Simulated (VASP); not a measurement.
A run of VASP 6.6.1 is set up as follows.

Contents of INCAR:

```
PREC     = Accurate       # precision mode
ENCUT    = 600            # plane-wave cutoff, eV
EDIFF    = 1E-6           # SCF threshold, eV
ISMEAR   = 0              # smearing method
SIGMA    = 0.02           # smearing width, eV
LREAL    = False          # projectors in reciprocal space
LASPH    = True           # aspherical terms in the spheres
NELM     = 120            # most SCF steps
ALGO     = Normal         # electronic algorithm
ISIF     = 2              # what is computed and relaxed
LWAVE    = False          # write WAVECAR
LCHARG   = False          # write CHGCAR
GGA      = PE             # functional
NBANDS   = 19             # bands
GGA_COMPAT= False
```

The input KPOINTS:

```
Automatic mesh
0
Gamma
  6 6 6
```

The input POSCAR:

```
BaF2
1.0
    0.0000000000      3.1230009548      3.1230009548
    3.1230009548      0.0000000000      3.1230009548
    3.1230009548      3.1230009548      0.0000000000
Ba F
1 2
Direct
    0.0000000000      0.0000000000      0.0000000000
    0.2500000000      0.2500000000      0.2500000000
    0.7500000000      0.7500000000      0.7500000000
```

Potentials or basis: VASP PAW PBE potentials, release 64 (Ba_sv, F).

Command:

```console
$ cat potpaw_PBE.64/Ba_sv/POTCAR potpaw_PBE.64/F/POTCAR > POTCAR
$ mpirun -np 1 vasp_std > vasp.out
```

(1) What does it give for the pressure?

(2) What does it give for the band gap on the k mesh?

Answers

(1) 0.9 GPa.

(2) 6.68 eV, indirect (least direct gap 6.73 eV).

Caveat: spin-orbit coupling is left out, which moves the levels of the heavy elements.

Time and hardware: the PBE single point behind this (3 atoms in its input) took 21 s (wall time) on one MPI rank of Intel Xeon 6975P-C. The host was shared with other jobs, which can slow a run.
